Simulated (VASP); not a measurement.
Set up this calculation in VASP 6.6.1, as the native input.

| Item | Value |
| --- | --- |
| Task | single point |
| Functional | r2SCAN |
| Potentials or basis | VASP PAW PBE potentials, release 64 (Ti_sv) |
| Cutoff | 520 eV |
| k mesh | 18 × 18 × 10 |
| Occupations | methfessel-paxton, width 0.05 eV |
| Spin | no spin polarisation |
| Dipole correction | no |
| Further INCAR settings | ALGO = Normal; EDIFF = 1e-06; NBANDS = 19 |

Ti:

```
Ti
1.0
     2.77366    0.00000    0.00000
    -1.38683    2.54186    0.00000
     0.00000    0.00000    4.47607
Ti
2
Direct
  0.33333 0.66667 0.25000
  0.66667 0.33333 0.75000
```

This cell differs from its parent crystal: normal strain along x -0.0550, normal strain along z -0.0350.

These files were run (other wordings do the same):

POSCAR

```
Ti
1.0
    2.7736581226      0.0000000000      0.0000000000
   -1.3868290613      2.5418607360      0.0000000000
    0.0000000000      0.0000000000      4.4760739230
Ti
2
Direct
    0.3333333333      0.6666666667      0.2500000000
    0.6666666667      0.3333333333      0.7500000000
```

INCAR.step1

```
SYSTEM = Ti
ALGO = Normal
EDIFF = 1E-4
ENCUT = 520
GGA = PE
ISMEAR = 1
LASPH = .True.
LCHARG = .False.
LREAL = .False.
LWAVE = .True.
NBANDS = 19
NELM = 100
PREC = Accurate
SIGMA = 0.05
```

INCAR.step2

```
SYSTEM = Ti
ALGO = Normal
EDIFF = 1E-6
ENCUT = 520
ISIF = 2
ISMEAR = 1
ISTART = 1
LASPH = .True.
LCHARG = .False.
LMIXTAU = .True.
LREAL = .False.
LWAVE = .False.
METAGGA = R2SCAN
NBANDS = 19
NELM = 100
PREC = Accurate
SIGMA = 0.05
```

KPOINTS

```
k-points
0
Gamma
  18 18 10
  0 0 0
```

Potentials or basis: VASP PAW PBE potentials, release 64 (Ti_sv).

Run with:

```sh
$ cat potpaw_PBE.64/Ti_sv/POTCAR > POTCAR
$ cp INCAR.step1 INCAR
$ mpirun -np 1 vasp_std > vasp.out
$ cp INCAR.step2 INCAR
$ mpirun -np 1 vasp_std > vasp.out
```

It gave:

| Property | Result |
| --- | --- |
| Pressure | 13.2 GPa |
| Largest force | 0.188 eV/Å |
| Band gap on the k mesh | zero (bands 12 and 13 overlap by 1.38 eV) |

Caveat: the cell differs from its parent crystal (normal strain along x -0.0550, normal strain along z -0.0350); the stress differs along the axes, from 8 to 18 GPa; the PAW data sets were made with another functional, which shifts forces and pressure a little.

Run time: 6.4 min on 1 thread of Intel(R) Xeon(R) 6975P-C (Granite Rapids), with other jobs on the host, peak memory 0.37 GiB.
